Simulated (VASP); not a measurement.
Set up this calculation in VASP 6.6.1, as the native input.

- Task: electric field gradients
- Functional: PBEsol
- Potentials or basis: VASP PAW PBE potentials, release 64 (B, N)
- Cutoff: 520 eV
- k mesh: 13 × 13 × 5
- Occupations: fermi-dirac, width 0.02 eV
- Spin: no spin polarisation
- Dipole correction: no
- Further INCAR settings: ALGO = Normal; EDIFF = 1e-08; NBANDS = 16

The structure of BN lies in POSCAR:

```
BN
1.0
    2.5400000000      0.0000000000      0.0000000000
   -1.2700000000      2.1997045256      0.0000000000
    0.0000000000      0.0000000000      6.5980000000
B N
2 2
Direct
    0.3333333333      0.6666666667      0.2500000000
    0.6666666667      0.3333333333      0.7500000000
    0.3333333333      0.6666666667      0.7500000000
    0.6666666667      0.3333333333      0.2500000000
```

One way to write it, as run:

INCAR

```
SYSTEM = BN
PREC = Accurate ; ENCUT = 520
EDIFF = 1E-8 ; ISMEAR = -1
SIGMA = 0.02 ; LREAL = .False.
LASPH = .True. ; NELM = 120
ALGO = Normal ; ISIF = 2
LWAVE = .False. ; LCHARG = .False.
GGA = PS ; LEFG = .True.
NBANDS = 16 ; GGA_COMPAT = .False.
```

KPOINTS

```
regular mesh
0
Gamma
  13 13 5
  0 0 0
```

Potentials or basis: VASP PAW PBE potentials, release 64 (B, N).

Launch:

```sh
$ cat potpaw_PBE.64/B/POTCAR potpaw_PBE.64/N/POTCAR > POTCAR
$ mpirun -np 1 vasp_std > vasp.out
```

Results of the run:

```json
{
  "Pressure": "-9.0 GPa",
  "Band gap on the k mesh": "4.11 eV (least direct gap 4.46 eV)",
  "Largest electric field gradient by atom": "B +33.7; N -0.5 V/Å²"
}
```

Caveat: the stress differs along the axes, from -14 to 1 GPa; without QUAD_EFG the Cq values of the log hold for a quadrupole moment of 1 mb, not for the nuclei; the PAW data sets were made with another functional, which shifts forces and pressure a little; this functional lacks dispersion, which binds layers or chains, so the pressure and a relaxed spacing across them are unreliable.

Wall time 25 s on 1 thread of Intel Xeon 8481C, on a shared host, peak memory 0.16 GiB.
